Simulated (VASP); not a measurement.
# BaZrO3 (Pm-3m) in VASP: single point with LDA

Aim: the single point of BaZrO3 with LDA.

Program: VASP 6.6.1. These are calculated values, not measurements. Logs are shortened: lines on timing, memory, paths and dates and some standing lists are left out, and cuts for length are marked.

### Step 1. The cell of the first run

It takes space group Pm-3m (No. 221, cubic). Conventional cell: a = 4.148 Å, b = 4.148 Å, c = 4.148 Å, α = 90.00°, β = 90.00°, γ = 90.00°. Ba (site symmetry m-3m) has 12 O at 2.93 Å and 8 Zr at 3.59 Å within 3.9 Å. Within 2.7 Å of Zr (site symmetry m-3m) lie 6 O at 2.07 Å. O (site symmetry 4/mmm) has 2 Zr at 2.07 Å within 2.7 Å.

### Step 2. Single point, LDA

File INCAR:

```
SYSTEM = BaZrO3
PREC     = Accurate       ! precision mode
ENCUT    = 1340           ! plane-wave cutoff, eV
EDIFF    = 1E-6           ! SCF threshold, eV
ISMEAR   = 0              ! smearing method
SIGMA    = 0.02           ! smearing width, eV
LREAL    = .False.        ! projectors in reciprocal space
LASPH    = .True.         ! aspherical terms in the spheres
NELM     = 120            ! most SCF steps
ALGO     = Normal         ! electronic algorithm
ISIF     = 2              ! what is computed and relaxed
LWAVE    = .False.        ! write WAVECAR
LCHARG   = .False.        ! write CHGCAR
GGA      = CA             ! functional
NBANDS   = 28             ! bands
GGA_COMPAT= .False.
```

File KPOINTS:

```
regular mesh
0
Gamma
  6 6 6
  0 0 0
```

File POSCAR:

```
BaZrO3
1.0
    4.1475220532      0.0000000000      0.0000000000
    0.0000000000      4.1475220532      0.0000000000
    0.0000000000      0.0000000000      4.1475220532
Ba Zr O
1 1 3
Direct
    0.0000000000      0.0000000000      0.0000000000
    0.5000000000      0.5000000000      0.5000000000
    0.5000000000      0.0000000000      0.5000000000
    0.5000000000      0.5000000000      0.0000000000
    0.0000000000      0.5000000000      0.5000000000
```

Potentials or basis: VASP PAW LDA potentials, release 64 (Ba_sv, Zr_sv, O_h).

On the command line:

```bash
$ cat potpaw_LDA.64/Ba_sv/POTCAR potpaw_LDA.64/Zr_sv/POTCAR potpaw_LDA.64/O_h/POTCAR > POTCAR
$ mpirun -np 1 vasp_std > vasp.out
```

OUTCAR:

```text
SYSTEM = BaZrO3
   PREC = Accurate
   ENCUT = 1340
   EDIFF = 1E-6
   ISMEAR = 0
   LREAL = .False.
   LASPH = .True.
   NELM = 120
   ISIF = 2
   GGA = CA

 ion  position               nearest neighbor table
   1  0.000  0.000  0.000-   3 2.93   4 2.93   5 2.93   3 2.93   5 2.93   4 2.93   5 2.93   5 2.93
                             3 2.93   4 2.93   3 2.93   4 2.93   2 3.59   2 3.59   2 3.59   2 3.59
   2  0.500  0.500  0.500-   3 2.07   4 2.07   5 2.07   4 2.07   3 2.07   5 2.07   1 3.59   1 3.59
                             1 3.59   1 3.59   1 3.59   1 3.59   1 3.59   1 3.59
   3  0.500  0.000  0.500-   2 2.07   2 2.07   1 2.93   1 2.93   1 2.93   1 2.93
   4  0.500  0.500  0.000-   2 2.07   2 2.07   1 2.93   1 2.93   1 2.93   1 2.93
   5  0.000  0.500  0.500-   2 2.07   2 2.07   1 2.93   1 2.93   1 2.93   1 2.93

  LATTYP: Found a simple cubic cell.
 ALAT       =     4.1475220532

  Lattice vectors:

 A1 = (   4.1475220532,   0.0000000000,   0.0000000000)
 A2 = (   0.0000000000,   4.1475220532,   0.0000000000)
 A3 = (   0.0000000000,   0.0000000000,   4.1475220532)

Analysis of symmetry for initial positions (statically):
=====================================================================
 Subroutine PRICEL returns:
 Original cell was already a primitive cell.

 Routine SETGRP: Setting up the symmetry group for a
 simple cubic supercell.

 Subroutine GETGRP returns: Found 48 space group operations
 (whereof 48 operations were pure point group operations)
 out of a pool of 48 trial point group operations.

The static configuration has the point symmetry O_h .

Analysis of symmetry for dynamics (positions and initial velocities):
=====================================================================
 Subroutine PRICEL returns:
 Original cell was already a primitive cell.

 Routine SETGRP: Setting up the symmetry group for a
 simple cubic supercell.

 Subroutine GETGRP returns: Found 48 space group operations
 (whereof 48 operations were pure point group operations)
 out of a pool of 48 trial point group operations.

The dynamic configuration has the point symmetry O_h .

 Subroutine INISYM returns: Found 48 space group operations
 (whereof 48 operations are pure point group operations),
 and found     1 'primitive' translations

----------------------------------------------------------------------------------------

                                     Primitive cell

  volume of cell :      71.3454

  direct lattice vectors                    reciprocal lattice vectors
     4.147522053  0.000000000  0.000000000     0.241107820  0.000000000  0.000000000
     0.000000000  4.147522053  0.000000000     0.000000000  0.241107820  0.000000000
     0.000000000  0.000000000  4.147522053     0.000000000  0.000000000  0.241107820

  length of vectors
     4.147522053  4.147522053  4.147522053     0.241107820  0.241107820  0.241107820

  position of ions in fractional coordinates (direct lattice)
     0.000000000  0.000000000  0.000000000
     0.500000000  0.500000000  0.500000000
     0.500000000  0.000000000  0.500000000
     0.500000000  0.500000000  0.000000000
     0.000000000  0.500000000  0.500000000

  ion indices of the primitive-cell ions
   primitive index   ion index
                 1           1
                 2           2
                 3           3
                 4           4
                 5           5

----------------------------------------------------------------------------------------

 KPOINTS: regular mesh

Automatic generation of k-mesh.
 Grid dimensions read from file:
 generate k-points for:    6    6    6

 Generating k-lattice:

  Cartesian coordinates                     Fractional coordinates (reciprocal lattice)
     0.040184637  0.000000000  0.000000000     0.166666667  0.000000000  0.000000000
     0.000000000  0.040184637  0.000000000     0.000000000  0.166666667  0.000000000
     0.000000000  0.000000000  0.040184637     0.000000000  0.000000000  0.166666667

  Length of vectors
     0.040184637  0.040184637  0.040184637

  Shift w.r.t. Gamma in fractional coordinates (k-lattice)
     0.000000000  0.000000000  0.000000000

 Subroutine IBZKPT returns following result:
 ===========================================

 Found     20 irreducible k-points:

 Following reciprocal coordinates:
            Coordinates               Weight
  0.000000  0.000000  0.000000      1.000000
  0.166667  0.000000  0.000000      6.000000
  0.333333  0.000000  0.000000      6.000000
  0.500000  0.000000  0.000000      3.000000
  0.166667  0.166667  0.000000     12.000000
  0.333333  0.166667  0.000000     24.000000
[... 12 lines left out ...]
  0.500000  0.500000  0.333333      6.000000
  0.500000  0.500000  0.500000      1.000000
   k-points           NKPTS =     20   k-points in BZ     NKDIM =     20   number of bands    NBANDS=     28
   number of dos      NEDOS =    301   number of ions     NIONS =      5
   total plane-waves  NPLWV = 125000
   dimension x,y,z NGX =    50 NGY =   50 NGZ =   50
   dimension x,y,z NGXF=   100 NGYF=  100 NGZF=  100
   ions per type =               1   1   3
   NGX,Y,Z   is equivalent  to a cutoff of  20.04, 20.04, 20.04 a.u.
   NGXF,Y,Z  is equivalent  to a cutoff of  40.08, 40.08, 40.08 a.u.
 SYSTEM =  BaZrO3
   PREC   = accura    normal or accurate (medium, high low for compatibility)
   ISTART =      0    job   : 0-new  1-cont  2-samecut
   ICHARG =      2    charge: 1-file 2-atom 10-const
   ISPIN  =      1    spin polarized calculation?
   LNONCOLLINEAR =      F non collinear calculations
   LSORBIT =      F    spin-orbit coupling
   LASPH  =      T    aspherical Exc in radial PAW
   ENCUT  = 1340.0 eV  98.49 Ry    9.92 a.u.  12.38 12.38 12.38*2*pi/ulx,y,z
   NELM   =    120;   NELMIN=  2; NELMDL= -5     # of ELM steps
   EDIFF  = 0.1E-05   stopping-criterion for ELM
   LREAL  =      F    real-space projection
   EDIFFG = 0.1E-04   stopping-criterion for IOM
   NSW    =      0    number of steps for IOM
   IBRION =     -1    ionic relax: 0-MD 1-quasi-New 2-CG
   NFREE  =      0    steps in history (QN), initial steepest desc. (CG)
   ISIF   =      2    stress and relaxation
   ISYM   =      2    0-nonsym 1-usesym 2-fastsym
   POTIM  = 0.5000    time-step for ionic-motion
   TEBEG  =    0.0;   TEEND  =   0.0 temperature during run
   PSTRESS=    0.0 pullay stress
   NELECT =      40.0000    total number of electrons
   NUPDOWN=      -1.0000    fix difference up-down
   EMIN   =  10.00;   EMAX   =-10.00  energy-range for DOS
   EFERMI =   0.00;   METHOD = LEGACY
   ISMEAR =     0;   SIGMA  =   0.02  broadening in eV -4-tet -1-fermi 0-gaus
   EFERMI_NEDOS =   21; number of points for ismear=-14 and -15
   IALGO  =     38    algorithm
   IMIX   =      4    mixing-type and parameters
     AMIX     =   0.40;   BMIX     =  1.00
     AMIX_MAG =   1.60;   BMIX_MAG =  1.00
  volume/ion in A,a.u.               =      14.27        96.29
  Fermi-wavevector in a.u.,A,eV,Ry     =   1.349914  2.550968 24.793461  1.822268
  Thomas-Fermi vector in A             =   2.477462
   LORBIT       =      0    0 simple, 1 ext, 2 COOP (PROOUT), +10 PAW based schemes
   GGA     = CA    functional components
   LHFCALC =     F    Hartree Fock is set to
   AEXX    =    0.0000 exact exchange contribution
   IVDW    =     0    specifies the selected vdW correction
   LEPSILON=     F    determine dielectric tensor
   LRPA    =     F    only Hartree local field effects (RPA)
 non-spin polarized calculation
 Gauss-broadening in eV      SIGMA  =   0.02
  energy-cutoff  :     1340.00
  volume of cell :       71.35
 maximum number of plane-waves:      8025
 NGX is ok and might be reduce to    50
   NGX = 25   NGY = 25   NGZ = 25

 number of electron      39.9999996 magnetization

 Free energy of the ion-electron system (eV)
  ---------------------------------------------------
  ext. energy  EPLUGINS =         0.00000000
  ---------------------------------------------------
  free energy    TOTEN  =       -45.76458676 eV

  energy without entropy =      -45.76458676  energy(sigma->0) =      -45.76458676

 E-fermi :   4.2873     XC(G=0): -11.3980

 val. band max:        4.0254097414   @ k =   0.5000   0.5000   0.5000
 cond. band min:       7.1635802561   @ k =   0.0000   0.0000   0.0000
 fundamental gap:      3.1381705146
 Fermi energy:         4.2872916187

 k-point     1 :       0.0000    0.0000    0.0000
  band No.  band energies     occupation
      1     -42.4386      2.00000
      2     -21.0140      2.00000
      3     -20.8231      2.00000
      4     -20.8231      2.00000
      5     -20.8231      2.00000
      6     -12.0788      2.00000
[... 20 lines left out ...]
     27      11.8658      0.00000
     28      11.8658      0.00000

 k-point     2 :       0.1667    0.0000    0.0000
  band No.  band energies     occupation
      1     -42.4375      2.00000
      2     -21.0943      2.00000
      3     -20.8209      2.00000
      4     -20.8209      2.00000
      5     -20.7978      2.00000
      6     -12.1002      2.00000
[... 20 lines left out ...]
     27      11.8682      0.00000
     28      12.3931      0.00000

 k-point     3 :       0.3333    0.0000    0.0000
  band No.  band energies     occupation
      1     -42.4355      2.00000
      2     -21.2375      2.00000
      3     -20.8165      2.00000
      4     -20.8165      2.00000
      5     -20.7576      2.00000
      6     -12.2389      2.00000
[... 20 lines left out ...]
     27      11.8676      0.00000
     28      12.0773      0.00000

 k-point     4 :       0.5000    0.0000    0.0000
  band No.  band energies     occupation
      1     -42.4345      2.00000
      2     -21.3044      2.00000
      3     -20.8143      2.00000
      4     -20.8143      2.00000
      5     -20.7390      2.00000
      6     -12.3137      2.00000
[... 454 lines left out ...]
     27      12.4385      0.00000
     28      13.1754      0.00000

 k-point    19 :       0.5000    0.5000    0.3333
  band No.  band energies     occupation
      1     -42.4274      2.00000
      2     -21.0944      2.00000
      3     -21.0944      2.00000
      4     -21.0234      2.00000
      5     -20.8669      2.00000
      6     -11.0478      2.00000
[... 20 lines left out ...]
     27      12.7187      0.00000
     28      13.5465      0.00000

 k-point    20 :       0.5000    0.5000    0.5000
  band No.  band energies     occupation
      1     -42.4264      2.00000
      2     -21.0913      2.00000
      3     -21.0913      2.00000
      4     -21.0913      2.00000
      5     -20.8558      2.00000
      6     -10.7197      2.00000
[... 20 lines left out ...]
     27      13.4136      0.00000
     28      13.4136      0.00000

------------------------ aborting loop because EDIFF is reached ----------------------------------------

  FORCE on cell =-STRESS in cart. coord.  units (eV):
  Direction    XX          YY          ZZ          XY          YZ          ZX
  --------------------------------------------------------------------------------------
  -------------------------------------------------------------------------------------
  Total        0.5940096      0.5940096      0.5940096     -0.0000000      0.0000000     -0.0000000
  in kB       13.3394498     13.3394498     13.3394498     -0.0000000      0.0000000     -0.0000000
  external PRESSURE =      13.3394498 kB  Pullay stress =       0.0000000 kB

 VOLUME and BASIS-vectors are now :
 -----------------------------------------------------------------------------
  energy-cutoff  :     1340.00
  volume of cell :       71.35
      direct lattice vectors                 reciprocal lattice vectors
     4.147522053  0.000000000  0.000000000     0.241107820  0.000000000  0.000000000
     0.000000000  4.147522053  0.000000000     0.000000000  0.241107820  0.000000000
     0.000000000  0.000000000  4.147522053     0.000000000  0.000000000  0.241107820

 POSITION                                       TOTAL-FORCE (eV/Angst)
 -----------------------------------------------------------------------------------
      0.00000      0.00000      0.00000         0.000000      0.000000      0.000000
      2.07376      2.07376      2.07376         0.000000      0.000000      0.000000
      2.07376      0.00000      2.07376         0.000000      0.000000      0.000000
      2.07376      2.07376      0.00000         0.000000      0.000000      0.000000
      0.00000      2.07376      2.07376         0.000000      0.000000      0.000000
 -----------------------------------------------------------------------------------
    total drift:                                0.000000     -0.000000      0.000000

  FREE ENERGIE OF THE ION-ELECTRON SYSTEM (eV)
  ---------------------------------------------------
  free  energy   TOTEN  =       -45.7645867632 eV

  energy  without entropy=      -45.7645867632  energy(sigma->0) =      -45.76458676
```

Wall time 2.2 min (1 thread of Intel Xeon Platinum 8259CL at 2.50GHz (Skylake/Cascade Lake), shared host); peak memory 0.4 GiB.

Results:

```yaml
Free_energy: -45.7646 eV
Pressure: 1.3 GPa
Band_gap_on_the_k_mesh: 3.14 eV (least direct gap 3.31 eV)
```

Caveat: spin-orbit coupling is left out, which moves the levels of the heavy elements. A k mesh can miss the band edges.
